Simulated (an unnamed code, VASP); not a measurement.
Hf4H3 in VASP and in the unnamed code

```
CELL_PARAMETERS angstrom
4.59735 0.00000 0.00000
0.00000 4.59735 0.00000
0.00000 0.00000 4.68955
ATOMIC_POSITIONS crystal
Hf 0.25614 0.25614 0.26073
Hf 0.74386 0.74386 0.26073
Hf 0.74386 0.25614 0.73927
Hf 0.25614 0.74386 0.73927
H 0.00000 0.00000 0.00000
H 0.00000 0.00000 0.50000
H 0.50000 0.50000 0.00000
```

Alike in both runs: task single point; functional r2SCAN; k mesh 8 × 8 × 8; occupations gaussian, width 0.1 eV; no spin polarisation.

|  | VASP | unnamed code |
| --- | --- | --- |
| version | VASP 6.6.1 | unnamed code |
| potentials or method | VASP PAW PBE potentials, release 64 (Hf_pv, H) | scalar-relativistic, plane waves, PAW |
| plane-wave cutoff (eV) | 520 | 500 |
| valence electrons in the cell | 43 | 107 |

```csv
,VASP,unnamed code,unnamed code less VASP
gap on the k mesh at the Fermi level (eV),none,none,-
pressure (GPa),-2.3,-1.5,+0.87
"traceless stress, the component that is largest in VASP (GPa)",-0.09,-0.07,+0.016
rms of the force components (eV/Å),0.018,0.020,+0.0018
```

VASP's potentials were made for PBE, not for r2SCAN. Atom by atom the forces differ by 0.002 eV/Å (rms over components). A gap of «none» marks a metal or a gap that the smearing closes. VASP's potentials hold 43 valence electrons a cell and the unnamed code's 107, so a difference there can come from the potentials and not from the codes.

Neither program's run includes spin-orbit coupling.

Time and hardware:

- unnamed code: 174 s of wall time on 1 thread of an AMD EPYC 9R45 (Zen 5), started by `dft run input.yaml --threads 1 --pin off --max-ram 2560MiB --backend cpu --events-out ev --progress --plain --runs-dir out`.

Each time is that of a single run on a host shared with other jobs, which can slow it. A time includes anything else that the run computed. The unnamed code was a development build.
